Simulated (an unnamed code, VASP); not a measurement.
## Two plane-wave programs on GaP

The input INCAR:

```
  PREC = Accurate
  ENCUT = 500
  EDIFF = 1E-6
  ISMEAR = -1
  SIGMA = 0.01
  LREAL = F
  LASPH = T
  NELM = 120
  ALGO = Normal
  ISIF = 2
  LWAVE = F
  LCHARG = F
  NBANDS = 16
  GGA_COMPAT = F
```

File KPOINTS:

```
regular mesh
0
Gamma
  9 9 9
```

Contents of POSCAR:

```
GaP
1.0
    0.0000000000      2.7258125000      2.7258125000
    2.7258125000      0.0000000000      2.7258125000
    2.7258125000      2.7258125000      0.0000000000
Ga P
1 1
Direct
    0.0000000000      0.0000000000      0.0000000000
    0.7500000000      0.7500000000      0.7500000000
```

Input for the unnamed code:

```yaml
crystal:
  lattice:
    - [0.0, 2.7258125, 2.7258125]
    - [2.7258125, 0.0, 2.7258125]
    - [2.7258125, 2.7258125, 0.0]
  atoms:
    - { symbol: Ga, position: [0.0, 0.0, 0.0] }
    - { symbol: P, position: [0.75, 0.75, 0.75] }
basis:
  ecutwfc: 420.0
  ecutrho_ratio: 4
  xc_grid: 2
  fft_grid_basis: typed
  precision: f64
hamiltonian:
  xc: lda
  pseudopotentials: { kind: paw, paw: { folder: soft_1 } }
scf:
  max_iter: 100
  self_checks: high
  occupations: { method: fermi_dirac, width: 0.01 }
kpoints:
  mp_grid: { grid: [9, 9, 9] }
  band_path: { path: [VBM, CBM], npoints: 1 }
checkpoint:
  write: "../edges.lda.run"
  compress: false
  write_wavefunctions: true
  write_every: 100000
```

Alike in both runs: task single point; functional LDA; k mesh 9 × 9 × 9; occupations fermi-dirac, width 0.01 eV; no spin polarisation.

|  | VASP | unnamed code |
| --- | --- | --- |
| version | VASP 6.6.1 | unnamed code |
| potentials or method | VASP PAW LDA potentials, release 64 (Ga_d, P), cutoff 500 eV | plane-wave PAW DFT |
| valence electrons in the cell | 18 | 18 |

|  | VASP | unnamed code | unnamed code less VASP |
| --- | --- | --- | --- |
| gap on the k mesh at the Fermi level (eV) | 1.45 | 1.45 | -0.001 |

LDA's correlation is that of Perdew and Zunger in VASP and of Perdew and Wang (1992) in the unnamed code.

Run times:

- unnamed code: 1.8 s of wall time on 2 threads of an AMD EPYC 7R13 (Zen 3), started by `dft run input.yaml --threads 2 --pin off --max-ram 20725MiB --backend cpu --events-out ev --progress --plain --runs-dir out`.

Each run was timed once on a host shared with other jobs, which can slow it. A run may also have computed things that aren't shown. The unnamed code was a development build.
